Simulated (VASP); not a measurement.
# Se in VASP: a series of runs

Runs on Se. Level: PBE. Tasks: single point, relaxation of cell and atoms.

Program: VASP 6.6.1. These are calculated values, not measurements. Logs are shortened: lines on timing, memory, paths and dates and some standing lists are left out, and cuts for length are marked.

### 1 The cell of the first run

The typed cell holds 2 atoms: a = 3.977 Å, b = 3.977 Å, c = 3.977 Å, α = 59.96°, β = 59.96°, γ = 59.96°.

This isn't the form of Se at room conditions, which is trigonal, of chains.

### 2 Single point, PBE

Input file INCAR:

```
SYSTEM = Se
PREC = Accurate
ENCUT = 520
EDIFF = 1E-7
ISMEAR = -1
SIGMA = 0.1
LREAL = .False.
LASPH = .True.
NELM = 60
ALGO = Normal
ISIF = 2
LWAVE = .False.
LCHARG = .True.
GGA = PE
LELF = .True.
LVHAR = .True.
NBANDS = 13
```

Input file KPOINTS:

```
regular mesh
0
Gamma
  12 12 12
  0 0 0
```

Input file POSCAR:

```
Se
1.0
    1.9871542159     -1.1472840215      3.2481029510
    0.0000000000      2.2945680430      3.2481029510
   -1.9871542159     -1.1472840215      3.2481029510
Se
2
Direct
    0.2500000000      0.2500000000      0.2500000000
   -0.2500000000     -0.2500000000     -0.2500000000
```

Potentials or basis: VASP PAW PBE potentials, release 64 (Se).

The run is started by

```sh
> cat potpaw_PBE.64/Se/POTCAR > POTCAR
> mpirun -np 1 vasp_std > vasp.out
```

OUTCAR:

```text
SYSTEM = Se
   PREC = Accurate
   ENCUT = 520
   EDIFF = 1E-7
   ISMEAR = -1
   LREAL = .False.
   LASPH = .True.
   NELM = 60
   ISIF = 2
   GGA = PE

 ion  position               nearest neighbor table
   1  0.250  0.250  0.250-
   2  0.750  0.750  0.750-

  LATTYP: Found a trigonal (rhomboedric) cell.
 ALAT       =     3.9768348324
 COS(alpha) =     0.5006350774

  Lattice vectors:

 A1 = (   1.9871542159,  -1.1472840215,   3.2481029510)
 A2 = (   0.0000000000,   2.2945680430,   3.2481029510)
 A3 = (  -1.9871542159,  -1.1472840215,   3.2481029510)

Analysis of symmetry for initial positions (statically):
=====================================================================
 Subroutine PRICEL returns following result:

  LATTYP: Found a trigonal (rhomboedric) cell.
 ALAT       =     2.8111538021
 COS(alpha) =     0.0006354810

  Lattice vectors:

 A1 = (   1.9871542159,   1.1472840215,   1.6240514755)
 A2 = (  -1.9871542159,   1.1472840215,   1.6240514755)
 A3 = (   0.0000000000,  -2.2945680430,   1.6240514755)

   2 primitive cells build up your supercell.

 Routine SETGRP: Setting up the symmetry group for a
 trigonal (rhombohedral) supercell.

 Subroutine GETGRP returns: Found 12 space group operations
 (whereof 12 operations were pure point group operations)
 out of a pool of 12 trial point group operations.

The static configuration has the point symmetry D_3d.

Analysis of symmetry for dynamics (positions and initial velocities):
=====================================================================
 Subroutine PRICEL returns following result:

  LATTYP: Found a trigonal (rhomboedric) cell.
 ALAT       =     2.8111538021
 COS(alpha) =     0.0006354810

  Lattice vectors:

 A1 = (   1.9871542159,   1.1472840215,   1.6240514755)
 A2 = (  -1.9871542159,   1.1472840215,   1.6240514755)
 A3 = (   0.0000000000,  -2.2945680430,   1.6240514755)

   2 primitive cells build up your supercell.

 Routine SETGRP: Setting up the symmetry group for a
 trigonal (rhombohedral) supercell.

 Subroutine GETGRP returns: Found 12 space group operations
 (whereof 12 operations were pure point group operations)
 out of a pool of 12 trial point group operations.

The dynamic configuration has the point symmetry D_3d.

 Subroutine INISYM returns: Found 12 space group operations
 (whereof 12 operations are pure point group operations),
 and found     2 'primitive' translations

----------------------------------------------------------------------------------------

                                     Primitive cell

  volume of cell :      22.2154

  direct lattice vectors                    reciprocal lattice vectors
     1.987154216  1.147284022  1.624051476     0.251616103  0.145270625  0.205248010
    -1.987154216  1.147284022  1.624051476    -0.251616103  0.145270625  0.205248010
     0.000000000 -2.294568043  1.624051476     0.000000000 -0.290541250  0.205248010

  length of vectors
     2.811153802  2.811153802  2.811153802     0.355725967  0.355725967  0.355725967

  position of ions in fractional coordinates (direct lattice)
     0.500000000  0.500000000  0.500000000

  ion indices of the primitive-cell ions
   primitive index   ion index
                 1           1

----------------------------------------------------------------------------------------

 KPOINTS: regular mesh

Automatic generation of k-mesh.
 Grid dimensions read from file:
 generate k-points for:   12   12   12

 Generating k-lattice:

  Cartesian coordinates                     Fractional coordinates (reciprocal lattice)
     0.020968009 -0.012105885  0.008552000     0.083333333 -0.000000000 -0.000000000
     0.000000000  0.024211771  0.008552000    -0.000000000  0.083333333 -0.000000000
    -0.020968009 -0.012105885  0.008552000    -0.000000000 -0.000000000  0.083333333

  Length of vectors
     0.025677744  0.025677744  0.025677744

  Shift w.r.t. Gamma in fractional coordinates (k-lattice)
     0.000000000  0.000000000  0.000000000

 Subroutine IBZKPT returns following result:
 ===========================================

 Found    189 irreducible k-points:

 Following reciprocal coordinates:
            Coordinates               Weight
  0.000000  0.000000  0.000000      1.000000
  0.083333  0.000000  0.000000      6.000000
  0.166667  0.000000 -0.000000      6.000000
  0.250000 -0.000000  0.000000      6.000000
  0.333333  0.000000  0.000000      6.000000
  0.416667  0.000000 -0.000000      6.000000
[... 16 lines left out ...]
  0.500000  0.166667 -0.000000     12.000000
 -0.416667  0.166667  0.000000     12.000000
 [... further k-points ...]
   k-points           NKPTS =    189   k-points in BZ     NKDIM =    189   number of bands    NBANDS=     13
   number of dos      NEDOS =    301   number of ions     NIONS =      2
   total plane-waves  NPLWV =  27000
   dimension x,y,z NGX =    30 NGY =   30 NGZ =   30
   dimension x,y,z NGXF=    60 NGYF=   60 NGZF=   60
   ions per type =               2
   NGX,Y,Z   is equivalent  to a cutoff of  12.54, 12.54, 12.54 a.u.
   NGXF,Y,Z  is equivalent  to a cutoff of  25.08, 25.08, 25.08 a.u.
 SYSTEM =  Se
   PREC   = accura    normal or accurate (medium, high low for compatibility)
   ISTART =      0    job   : 0-new  1-cont  2-samecut
   ICHARG =      2    charge: 1-file 2-atom 10-const
   ISPIN  =      1    spin polarized calculation?
   LNONCOLLINEAR =      F non collinear calculations
   LSORBIT =      F    spin-orbit coupling
   LASPH  =      T    aspherical Exc in radial PAW
   ENCUT  =  520.0 eV  38.22 Ry    6.18 a.u.   7.39  7.39  7.39*2*pi/ulx,y,z
   NELM   =     60;   NELMIN=  2; NELMDL= -5     # of ELM steps
   EDIFF  = 0.1E-06   stopping-criterion for ELM
   LREAL  =      F    real-space projection
   EDIFFG = 0.1E-05   stopping-criterion for IOM
   NSW    =      0    number of steps for IOM
   IBRION =     -1    ionic relax: 0-MD 1-quasi-New 2-CG
   NFREE  =      0    steps in history (QN), initial steepest desc. (CG)
   ISIF   =      2    stress and relaxation
   ISYM   =      2    0-nonsym 1-usesym 2-fastsym
   POTIM  = 0.5000    time-step for ionic-motion
   TEBEG  =    0.0;   TEEND  =   0.0 temperature during run
   PSTRESS=    0.0 pullay stress
   NELECT =      12.0000    total number of electrons
   NUPDOWN=      -1.0000    fix difference up-down
   EMIN   =  10.00;   EMAX   =-10.00  energy-range for DOS
   EFERMI =   0.00;   METHOD = LEGACY
   ISMEAR =    -1;   SIGMA  =   0.10  broadening in eV -4-tet -1-fermi 0-gaus
   EFERMI_NEDOS =   21; number of points for ismear=-14 and -15
   IALGO  =     38    algorithm
   IMIX   =      4    mixing-type and parameters
     AMIX     =   0.40;   BMIX     =  1.00
     AMIX_MAG =   1.60;   BMIX_MAG =  1.00
  volume/ion in A,a.u.               =      22.22       149.92
  Fermi-wavevector in a.u.,A,eV,Ry     =   1.058215  1.999737 15.236073  1.119820
  Thomas-Fermi vector in A             =   2.193517
   LORBIT       =      0    0 simple, 1 ext, 2 COOP (PROOUT), +10 PAW based schemes
   GGA     = PE    functional components
   LHFCALC =     F    Hartree Fock is set to
   AEXX    =    0.0000 exact exchange contribution
   IVDW    =     0    specifies the selected vdW correction
   LEPSILON=     F    determine dielectric tensor
   LRPA    =     F    only Hartree local field effects (RPA)
 non-spin polarized calculation
  energy-cutoff  :      520.00
  volume of cell :       44.43
 maximum number of plane-waves:      1243
 NGX is ok and might be reduce to    30

 number of electron      12.0000000 magnetization

 Free energy of the ion-electron system (eV)
  ---------------------------------------------------
  ext. energy  EPLUGINS =         0.00000000
  ---------------------------------------------------
  free energy    TOTEN  =        -6.66914625 eV

  energy without entropy =       -6.63479122  energy(sigma->0) =       -6.65196874

 E-fermi :   4.9054     XC(G=0):  -9.9956

 val. band max:        4.8886722280   @ k =  -0.4167   0.4167   0.1667
 cond. band min:       4.9279396887   @ k =   0.5000   0.1667  -0.0000
 fundamental gap:      0.0392674607
 Fermi energy:         4.9053879507

 k-point     1 :       0.0000    0.0000    0.0000
  band No.  band energies     occupation
      1     -11.2865      2.00000
      2      -4.8785      2.00000
      3       1.5103      2.00000
      4       1.5206      2.00000
      5       1.5206      2.00000
      6       6.3197      0.00000
      7       6.3197      0.00000
      8       6.3248      0.00000
      9      10.6896      0.00000
     10      10.7032      0.00000
     11      10.7032      0.00000
     12      12.6402      0.00000
     13      12.6402      0.00000

 k-point     2 :       0.0833    0.0000    0.0000
  band No.  band energies     occupation
      1     -11.2107      2.00000
      2      -5.0592      2.00000
      3       1.5324      2.00000
      4       1.5414      2.00000
      5       1.5854      2.00000
      6       6.0531      0.00002
      7       6.0567      0.00002
      8       6.0736      0.00002
      9      10.6645      0.00000
     10      10.8569      0.00000
     11      10.8692      0.00000
     12      13.0614      0.00000
     13      13.0620      0.00000

 k-point     3 :       0.1667    0.0000   -0.0000
  band No.  band energies     occupation
      1     -10.9848      2.00000
      2      -5.5552      2.00000
      3       1.6018      2.00000
      4       1.6101      2.00000
      5       1.7542      2.00000
      6       5.4152      0.01214
      7       5.4175      0.01187
      8       5.4779      0.00650
      9      10.7233      0.00000
     10      11.3471      0.00000
     11      11.3600      0.00000
     12      14.1589      0.00000
     13      14.1606      0.00000
[... 305 lines left out ...]
 k-point    23 :       0.5000    0.1667   -0.0000
  band No.  band energies     occupation
      1      -9.0972      2.00000
      2      -8.0905      2.00000
      3       0.2483      2.00000
      4       1.1146      2.00000
      5       1.2177      2.00000
      6       4.7184      1.73281
      7       4.9279      0.88772
      8       5.6485      0.00118
      9      11.3893      0.00000
     10      14.3633      0.00000
     11      16.0754      0.00000
     12      16.1179      0.00000
     13      17.0110      0.00000

 k-point    24 :      -0.4167    0.1667    0.0000
  band No.  band energies     occupation
      1      -8.8209      2.00000
      2      -8.4062      2.00000
      3      -0.0470      2.00000
      4       1.5142      2.00000
      5       1.6200      2.00000
      6       4.0981      1.99938
      7       4.3695      1.99063
      8       6.1733      0.00001
      9      12.7392      0.00000
     10      13.0514      0.00000
     11      14.5995      0.00000
     12      16.8740      0.00000
     13      18.2263      0.00000

 [... further k-points ...]

------------------------ aborting loop because EDIFF is reached ----------------------------------------

  FORCE on cell =-STRESS in cart. coord.  units (eV):
  Direction    XX          YY          ZZ          XY          YZ          ZX
  --------------------------------------------------------------------------------------
  -------------------------------------------------------------------------------------
  Total        0.4536157      0.4536157      0.4493340      0.0000000      0.0000000      0.0000000
  in kB       16.3574297     16.3574297     16.2030325      0.0000000      0.0000000      0.0000000
  external PRESSURE =      16.3059640 kB  Pullay stress =       0.0000000 kB

 VOLUME and BASIS-vectors are now :
 -----------------------------------------------------------------------------
  energy-cutoff  :      520.00
  volume of cell :       44.43
      direct lattice vectors                 reciprocal lattice vectors
     1.987154216 -1.147284021  3.248102951     0.251616103 -0.145270625  0.102624005
     0.000000000  2.294568043  3.248102951     0.000000000  0.290541250  0.102624005
    -1.987154216 -1.147284021  3.248102951    -0.251616103 -0.145270625  0.102624005

 POSITION                                       TOTAL-FORCE (eV/Angst)
 -----------------------------------------------------------------------------------
      0.00000      0.00000      2.43608        -0.000000     -0.000000      0.000000
      0.00000      0.00000      7.30823         0.000000      0.000000     -0.000000
 -----------------------------------------------------------------------------------
    total drift:                                0.000000     -0.000000      0.000000

  FREE ENERGIE OF THE ION-ELECTRON SYSTEM (eV)
  ---------------------------------------------------
  free  energy   TOTEN  =        -6.6691462506 eV

  energy  without entropy=       -6.6347912241  energy(sigma->0) =       -6.65196874
```

It took 35 s on 1 thread of Intel Xeon 8481C, shared host; peak memory 0.24 GiB.

Results:

| Quantity | Value |
| --- | --- |
| Free energy | -6.6691 eV |
| Pressure | 1.6 GPa |
| Band gap on the k mesh | zero (bands 6 and 7 overlap by 4.80 eV) |

### 3 Relaxation of cell and atoms, PBE, target pressure 1.6 GPa, at which the enthalpy is minimised

Input file INCAR:

```
SYSTEM = Se
PREC = Accurate
ENCUT = 600
EDIFF = 1E-6
ISMEAR = -1
SIGMA = 0.1
LREAL = .False.
LASPH = .True.
NELM = 80
ALGO = Normal
ISIF = 3
LWAVE = .False.
LCHARG = .False.
GGA = PE
IBRION = 2
NSW = 60
EDIFFG = -0.005
PSTRESS = 16.0
```

Input file KPOINTS:

```
Automatic mesh
0
Gamma
  14 14 14
  0 0 0
```

Input file POSCAR:

```
Se
1.0
    2.7804596501      0.0000000000      0.0000000000
    0.0000000000      2.7804596501      0.0000000000
    0.0000000000      0.0000000000      2.7804596501
Se
1
Direct
    0.0000000000      0.0000000000      0.0000000000
```

Potentials or basis: VASP PAW PBE potentials, release 64 (Se).

The run is started by

```sh
> cat potpaw_PBE.64/Se/POTCAR > POTCAR
> mpirun -np 1 vasp_std > vasp.out
```

Wall time 15 s (1 thread of Intel Xeon 8481C, shared host); peak memory 0.16 GiB.

The run converged. Its results:

| Item | Value |
| --- | --- |
| Free energy | -3.3394 eV |
| Relaxed volume | 22.19 Å³/atom |
| Relaxed cell | a = 2.810 Å, b = 2.810 Å, c = 2.810 Å, α = 90.00°, β = 90.00°, γ = 90.00° |
| Space group after relaxing (to 0.1 Å) | Pm-3m (No. 221) |
| Energy change on relaxing (the run minimises the enthalpy) | -12.5 meV/atom |
| Ionic steps | 3 |
| Pressure after relaxing | 1.6 GPa |
| Band gap on the k mesh | zero (bands 3 and 4 overlap by 6.27 eV) |

Step by step:
| step | energy change (eV) | largest force (eV/Å) | pressure (GPa) | volume (Å³) |
| --- | --- | --- | --- | --- |
| 1 | 0.0000 | 0.0000 | 4.26 | 21.50 |
| 2 | -0.0149 | 0.0000 | 0.15 | 22.63 |
| 3 | -0.0125 | 0.0000 | 1.61 | 22.19 |

Final structure:
```
CELL_PARAMETERS angstrom
2.81010 0.00000 0.00000
0.00000 2.81010 0.00000
0.00000 0.00000 2.81010
ATOMIC_POSITIONS crystal
Se 0.00000 0.00000 0.00000
```

Levels at points of the mesh, in eV from the Fermi level:
| k point | band 1 | band 2 | band 3 | band 4 | band 5 | band 6 | band 7 |
| --- | --- | --- | --- | --- | --- | --- | --- |
| (0.00, 0.00, 0.00) | -16.21 | 1.41 | 1.41 | 1.41 | 7.73 | 7.73 | 7.96 |
| (0.50, 0.00, 0.00) | -14.08 | -7.11 | 2.87 | 2.87 | 9.92 | 11.68 | 12.60 |
| (0.50, 0.50, 0.00) | -11.96 | -5.14 | -5.14 | 2.84 | 4.20 | 13.49 | 15.80 |
| (0.50, 0.50, 0.50) | -9.79 | -3.40 | -3.40 | -3.40 | 5.78 | 5.78 | 5.78 |

Caveat: the cell is relaxed towards a set pressure, so the run minimises the enthalpy, not the energy.

The gap in the log of VASP goes by the Fermi energy; the results here count the filled bands.